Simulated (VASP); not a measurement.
# ZnSn6O16 (a cell with a defect) in VASP: settings compared

Aim: see how the results for ZnSn6O16 (a cell with a defect) move with the level of theory and the settings. Levels: PBE, LDA, r2SCAN. Tasks: single point.

All numbers are computed with VASP 6.6.1; they aren't measurements. Logs are shortened: lines on timing, memory, paths and dates and some standing lists are left out, and cuts for length are marked.

**1. The cell of the first run**

The cell holds a defect, 23 atoms: a = 6.827 Å, b = 6.827 Å, c = 6.476 Å, α = 90.00°, β = 90.00°, γ = 90.00°.

**2. Single point, PBE**

Input file INCAR:

```
PREC = Accurate
ENCUT = 520
EDIFF = 1E-6
ISMEAR = -1
SIGMA = 0.01
LREAL = False
LASPH = True
NELM = 120
ALGO = Normal
ISIF = 2
LWAVE = False
LCHARG = True
GGA = PE
LELF = True
LVHAR = True
NELECT = 196.0
NBANDS = 113
GGA_COMPAT = False
```

Input file KPOINTS:

```
Automatic mesh
0
Gamma
  1 1 1
  0.25 0.25 0.25
```

Input file POSCAR:

```
ZnSn6O16
1.0
    4.8274600300      4.8274600300      0.0000000000
   -4.8274600300      4.8274600300      0.0000000000
    0.0000000000      0.0000000000      6.4759066800
Sn Zn O
6 1 16
Direct
    0.0502386345      0.5004776808      0.2465582163
    0.4830055527     -0.0023047317      0.2457955432
   -0.0060815625      0.0091633074     -0.0010018674
   -0.0167957890      0.5007074082      0.7554556052
    0.5036643462     -0.0028517067      0.7458995688
   -0.0049513616     -0.0089559519      0.4969594466
    0.5932037722      0.5078709062      0.3125902055
    0.0057542683      0.8090785787      0.2405379010
    0.4518063301      0.2811809920      0.2686690970
    0.0059436018      0.1909371583      0.2556079143
    0.4435941441      0.7148763488      0.2203083013
    0.2916938703      0.0161205892     -0.0151407370
    0.8190512144      0.4936898463      0.0293569703
    0.1952161166      0.4865807247     -0.0224771615
    0.6955112998      0.0134012503      0.0106883875
   -0.0169566396      0.8102127155      0.7555098061
    0.5178484098      0.2804409548      0.7077413599
   -0.0209231147      0.1904617530      0.7408246037
    0.5315760222      0.7126565479      0.7567760380
    0.2911234876     -0.0181940398      0.5063933380
    0.8228892576      0.5064791805      0.4786843222
    0.1896592606      0.5126678387      0.5200179938
    0.6975596854     -0.0186962708      0.4795243591
```

Potentials or basis: VASP PAW PBE potentials, release 64 (Sn_d, Zn, O).

On the command line:

```sh
cat potpaw_PBE.64/Sn_d/POTCAR potpaw_PBE.64/Zn/POTCAR potpaw_PBE.64/O/POTCAR > POTCAR
mpirun -np 1 vasp_std > vasp.out
```

OUTCAR:

```text
PREC = Accurate
   ENCUT = 520
   EDIFF = 1E-6
   ISMEAR = -1
   LREAL = False
   LASPH = True
   NELM = 120
   ISIF = 2
   GGA = PE
   NELECT = 196.0

 ion  position               nearest neighbor table
   1  0.050  0.500  0.247-  14 2.01  22 2.01  13 2.11   8 2.13  10 2.14  21 2.16   7 3.15   4 3.21
                             4 3.33   3 3.74   6 3.74
   2  0.483  0.998  0.246-   9 1.95  11 1.96  15 2.11  23 2.11  20 2.14  12 2.14   5 3.24   5 3.24
                             3 3.70   6 3.71
   3  0.994  0.009  0.999-  12 2.04  15 2.04  10 2.08   8 2.08  16 2.08  18 2.08   6 3.23   6 3.25
                             2 3.70   4 3.71   5 3.73   1 3.74
   4  0.983  0.501  0.755-  14 2.04  22 2.08  13 2.10  21 2.10  16 2.11  18 2.12   1 3.21   1 3.33
                             3 3.71   6 3.74
   5  0.504  0.997  0.746-  17 1.95  19 1.95  12 2.12  20 2.13  15 2.16  23 2.18   2 3.24   2 3.24
                             6 3.72   3 3.73
   6  0.995  0.991  0.497-  20 2.02  23 2.04   8 2.08  10 2.08  16 2.08  18 2.09   3 3.23   3 3.25
                             2 3.71   5 3.72   1 3.74   4 3.74
   7  0.593  0.508  0.313-  11 1.84   9 1.85  21 1.90  13 2.40   1 3.15
   8  0.006  0.809  0.241-   6 2.08   3 2.08   1 2.13
   9  0.452  0.281  0.269-   7 1.85   2 1.95
  10  0.006  0.191  0.256-   3 2.08   6 2.08   1 2.14
  11  0.444  0.715  0.220-   7 1.84   2 1.96
  12  0.292  0.016  0.985-   3 2.04   5 2.12   2 2.14
  13  0.819  0.494  0.029-   4 2.10   1 2.11   7 2.40
  14  0.195  0.487  0.978-   1 2.01   4 2.04
  15  0.696  0.013  0.011-   3 2.04   2 2.11   5 2.16
  16  0.983  0.810  0.756-   6 2.08   3 2.08   4 2.11
  17  0.518  0.280  0.708-   5 1.95
  18  0.979  0.190  0.741-   3 2.08   6 2.09   4 2.12
  19  0.532  0.713  0.757-   5 1.95
  20  0.291  0.982  0.506-   6 2.02   5 2.13   2 2.14
  21  0.823  0.506  0.479-   7 1.90   4 2.10   1 2.16
  22  0.190  0.513  0.520-   1 2.01   4 2.08
  23  0.698  0.981  0.480-   6 2.04   2 2.11   5 2.18

  LATTYP: Found a simple tetragonal cell.
 ALAT       =     6.8270594462
 C/A-ratio  =     0.9485645659

  Lattice vectors:

 A1 = (   4.8274600300,   4.8274600300,   0.0000000000)
 A2 = (  -4.8274600300,   4.8274600300,   0.0000000000)
 A3 = (   0.0000000000,   0.0000000000,   6.4759066800)

Analysis of symmetry for initial positions (statically):
=====================================================================
 Subroutine PRICEL returns:
 Original cell was already a primitive cell.

 Routine SETGRP: Setting up the symmetry group for a
 simple tetragonal supercell.

 Subroutine GETGRP returns: Found  1 space group operations
 (whereof  1 operations were pure point group operations)
 out of a pool of 16 trial point group operations.

The static configuration has the point symmetry C_1 .

Analysis of symmetry for dynamics (positions and initial velocities):
=====================================================================
 Subroutine PRICEL returns:
 Original cell was already a primitive cell.

 Routine SETGRP: Setting up the symmetry group for a
 simple tetragonal supercell.

 Subroutine GETGRP returns: Found  1 space group operations
 (whereof  1 operations were pure point group operations)
 out of a pool of 16 trial point group operations.

The dynamic configuration has the point symmetry C_1 .

 Subroutine INISYM returns: Found  1 space group operations
 (whereof  1 operations are pure point group operations),
 and found     1 'primitive' translations

----------------------------------------------------------------------------------------

                                     Primitive cell

  volume of cell :     301.8339

  direct lattice vectors                    reciprocal lattice vectors
     4.827460030  4.827460030  0.000000000     0.103574136  0.103574136  0.000000000
    -4.827460030  4.827460030  0.000000000    -0.103574136  0.103574136  0.000000000
     0.000000000  0.000000000  6.475906680     0.000000000  0.000000000  0.154418532

  length of vectors
     6.827059446  6.827059446  6.475906680     0.146475947  0.146475947  0.154418532

  position of ions in fractional coordinates (direct lattice)
     0.050238634  0.500477681  0.246558216
     0.483005553  0.997695268  0.245795543
     0.993918437  0.009163307  0.998998133
     0.983204211  0.500707408  0.755455605
     0.503664346  0.997148293  0.745899569
     0.995048638  0.991044048  0.496959447
[... 15 lines left out ...]
     0.189659261  0.512667839  0.520017994
     0.697559685  0.981303729  0.479524359

  ion indices of the primitive-cell ions
   primitive index   ion index
                 1           1
                 2           2
                 3           3
                 4           4
                 5           5
                 6           6
[... 15 lines left out ...]
                22          22
                23          23

----------------------------------------------------------------------------------------

 KPOINTS: Automatic mesh

Automatic generation of k-mesh.
 Grid dimensions read from file:
 generate k-points for:    1    1    1

 Generating k-lattice:

  Cartesian coordinates                     Fractional coordinates (reciprocal lattice)
     0.103574136  0.103574136  0.000000000     1.000000000  0.000000000  0.000000000
    -0.103574136  0.103574136  0.000000000     0.000000000  1.000000000  0.000000000
     0.000000000  0.000000000  0.154418532     0.000000000  0.000000000  1.000000000

  Length of vectors
     0.146475947  0.146475947  0.154418532

  Shift w.r.t. Gamma in fractional coordinates (k-lattice)
     0.250000000  0.250000000  0.250000000

 Subroutine IBZKPT returns following result:
 ===========================================

 Found      4 irreducible k-points:

 Following reciprocal coordinates:
            Coordinates               Weight
  0.250000  0.250000  0.250000      2.000000
 -0.250000  0.250000  0.250000      2.000000
 -0.250000 -0.250000  0.250000      2.000000
  0.250000 -0.250000  0.250000      2.000000
   k-points           NKPTS =      4   k-points in BZ     NKDIM =      4   number of bands    NBANDS=    113
   number of dos      NEDOS =    301   number of ions     NIONS =     23
   total plane-waves  NPLWV = 139968
   dimension x,y,z NGX =    54 NGY =   54 NGZ =   48
   dimension x,y,z NGXF=   108 NGYF=  108 NGZF=   96
   ions per type =               6   1  16
   NGX,Y,Z   is equivalent  to a cutoff of  13.15, 13.15, 12.32 a.u.
   NGXF,Y,Z  is equivalent  to a cutoff of  26.30, 26.30, 24.64 a.u.
 SYSTEM =  unknown system
   PREC   = accura    normal or accurate (medium, high low for compatibility)
   ISTART =      0    job   : 0-new  1-cont  2-samecut
   ICHARG =      2    charge: 1-file 2-atom 10-const
   ISPIN  =      1    spin polarized calculation?
   LNONCOLLINEAR =      F non collinear calculations
   LSORBIT =      F    spin-orbit coupling
   LASPH  =      T    aspherical Exc in radial PAW
   ENCUT  =  520.0 eV  38.22 Ry    6.18 a.u.  12.69 12.69 12.04*2*pi/ulx,y,z
   NELM   =    120;   NELMIN=  2; NELMDL= -5     # of ELM steps
   EDIFF  = 0.1E-05   stopping-criterion for ELM
   LREAL  =      F    real-space projection
   EDIFFG = 0.1E-04   stopping-criterion for IOM
   NSW    =      0    number of steps for IOM
   IBRION =     -1    ionic relax: 0-MD 1-quasi-New 2-CG
   NFREE  =      0    steps in history (QN), initial steepest desc. (CG)
   ISIF   =      2    stress and relaxation
   ISYM   =      2    0-nonsym 1-usesym 2-fastsym
   POTIM  = 0.5000    time-step for ionic-motion
   TEBEG  =    0.0;   TEEND  =   0.0 temperature during run
   PSTRESS=    0.0 pullay stress
   NELECT =     196.0000    total number of electrons
   NUPDOWN=      -1.0000    fix difference up-down
   EMIN   =  10.00;   EMAX   =-10.00  energy-range for DOS
   EFERMI =   0.00;   METHOD = LEGACY
   ISMEAR =    -1;   SIGMA  =   0.01  broadening in eV -4-tet -1-fermi 0-gaus
   EFERMI_NEDOS =   21; number of points for ismear=-14 and -15
   IALGO  =     38    algorithm
   IMIX   =      4    mixing-type and parameters
     AMIX     =   0.40;   BMIX     =  1.00
     AMIX_MAG =   1.60;   BMIX_MAG =  1.00
  volume/ion in A,a.u.               =      13.12        88.56
  Fermi-wavevector in a.u.,A,eV,Ry     =   1.417656  2.678981 27.344290  2.009749
  Thomas-Fermi vector in A             =   2.538863
   LORBIT       =      0    0 simple, 1 ext, 2 COOP (PROOUT), +10 PAW based schemes
   GGA     = PE    functional components
   LHFCALC =     F    Hartree Fock is set to
   AEXX    =    0.0000 exact exchange contribution
   IVDW    =     0    specifies the selected vdW correction
   LEPSILON=     F    determine dielectric tensor
   LRPA    =     F    only Hartree local field effects (RPA)
 non-spin polarized calculation
  energy-cutoff  :      520.00
  volume of cell :      301.83
 maximum number of plane-waves:      8114
 NGX is ok and might be reduce to    50
   NGX = 25   NGY = 25   NGZ = 25

 number of electron     195.9999984 magnetization

 Free energy of the ion-electron system (eV)
  ---------------------------------------------------
  ext. energy  EPLUGINS =         0.00000000
  ---------------------------------------------------
  free energy    TOTEN  =      -109.61726804 eV

  energy without entropy =     -109.60492741  energy(sigma->0) =     -109.61109772

 E-fermi :   4.0754     XC(G=0): -10.6365

 val. band max:        4.0605977407   @ k =   0.2500   0.2500   0.2500
 cond. band min:       4.0858315646   @ k =   0.2500  -0.2500   0.2500
 fundamental gap:      0.0252338238
 Fermi energy:         4.0754085147

 k-point     1 :       0.2500    0.2500    0.2500
  band No.  band energies     occupation
      1     -17.9446      2.00000
      2     -17.8910      2.00000
      3     -17.6998      2.00000
      4     -17.4697      2.00000
      5     -17.3476      2.00000
      6     -17.1923      2.00000
[... 102 lines left out ...]
    109      11.4726      0.00000
    110      11.7899      0.00000

 k-point     2 :      -0.2500    0.2500    0.2500
  band No.  band energies     occupation
      1     -17.9446      2.00000
      2     -17.8911      2.00000
      3     -17.6996      2.00000
      4     -17.4697      2.00000
      5     -17.3477      2.00000
      6     -17.1928      2.00000
[... 102 lines left out ...]
    109      11.5302      0.00000
    110      11.8162      0.00000

 k-point     3 :      -0.2500   -0.2500    0.2500
  band No.  band energies     occupation
      1     -17.9421      2.00000
      2     -17.8940      2.00000
      3     -17.6996      2.00000
      4     -17.4695      2.00000
      5     -17.3480      2.00000
      6     -17.1959      2.00000
[... 102 lines left out ...]
    109      11.6131      0.00000
    110      11.7921      0.00000

 k-point     4 :       0.2500   -0.2500    0.2500
  band No.  band energies     occupation
      1     -17.9421      2.00000
      2     -17.8938      2.00000
      3     -17.6998      2.00000
      4     -17.4695      2.00000
      5     -17.3480      2.00000
      6     -17.1960      2.00000
[... 102 lines left out ...]
    109      11.4399      0.00000
    110      11.7972      0.00000
 [bands above 110 left out]

------------------------ aborting loop because EDIFF is reached ----------------------------------------

  FORCE on cell =-STRESS in cart. coord.  units (eV):
  Direction    XX          YY          ZZ          XY          YZ          ZX
  --------------------------------------------------------------------------------------
  -------------------------------------------------------------------------------------
  Total       52.0282720     52.3590765     43.5991988     -1.9977069      1.0518871      0.9122926
  in kB      276.1735187    277.9294765    231.4307913    -10.6041143      5.5835676      4.8425798
  external PRESSURE =     261.8445955 kB  Pullay stress =       0.0000000 kB

 VOLUME and BASIS-vectors are now :
 -----------------------------------------------------------------------------
  energy-cutoff  :      520.00
  volume of cell :      301.83
      direct lattice vectors                 reciprocal lattice vectors
     4.827460030  4.827460030  0.000000000     0.103574136  0.103574136  0.000000000
    -4.827460030  4.827460030  0.000000000    -0.103574136  0.103574136  0.000000000
     0.000000000  0.000000000  6.475906680     0.000000000  0.000000000  0.154418532

 POSITION                                       TOTAL-FORCE (eV/Angst)
 -----------------------------------------------------------------------------------
     -2.17351      2.65856      1.59669         0.062963      0.052372      0.175128
     -2.48464      7.14802      1.59175         0.011697     -0.019342      0.019881
      4.75387      4.84234      6.46942         0.002989      0.001367      0.002529
      2.32923      7.16352      4.89226        -0.024168     -0.051656     -0.169514
     -2.38227      7.24511      4.83038         0.005644     -0.062199     -0.004057
      0.01933      9.58778      3.21826         0.013398      0.022656      0.007748
[... 15 lines left out ...]
     -1.55931      3.39046      3.36759         0.049015      0.007013      0.004106
     -1.36976      8.10465      3.10536         0.010421      0.006821     -0.023894
 -----------------------------------------------------------------------------------
    total drift:                               -0.002790     -0.001686      0.000229

  FREE ENERGIE OF THE ION-ELECTRON SYSTEM (eV)
  ---------------------------------------------------
  free  energy   TOTEN  =      -109.6172680424 eV

  energy  without entropy=     -109.6049274073  energy(sigma->0) =     -109.61109772
```

Run time: 4.5 min. Hardware: 1 thread of Intel Xeon Platinum 8559C (Emerald Rapids), shared host; peak memory 0.39 GiB.

What came out:

- Free energy: -109.6173 eV
- Largest force: 0.193 eV/Å

Forces on the atoms (eV/Å):
```
Sn   0.063  0.052  0.175
Sn   0.012 -0.019  0.020
Sn   0.003  0.001  0.003
Sn  -0.024 -0.052 -0.170
Sn   0.006 -0.062 -0.004
Sn   0.013  0.023  0.008
Zn   0.054  0.017  0.107
O    0.004 -0.021 -0.038
O   -0.097 -0.109 -0.068
O   -0.023  0.031  0.001
O   -0.010  0.058 -0.037
O    0.039 -0.011  0.040
O   -0.022 -0.014 -0.067
O    0.070  0.027  0.024
O   -0.034  0.027  0.005
O    0.021 -0.055  0.014
O   -0.039  0.148 -0.011
O   -0.041  0.023  0.013
O    0.036 -0.059 -0.012
O   -0.027 -0.008  0.041
O   -0.063 -0.011 -0.025
O    0.049  0.007  0.004
O    0.010  0.007 -0.024
```

Caveat: the cell carries a net charge on a neutralising background, which shifts energy and pressure; the cell is charged against a uniform background, so pressure and absolute levels hang on convention; spin-orbit coupling is left out, which moves the levels of the heavy elements.

[end of part 1 of 2]
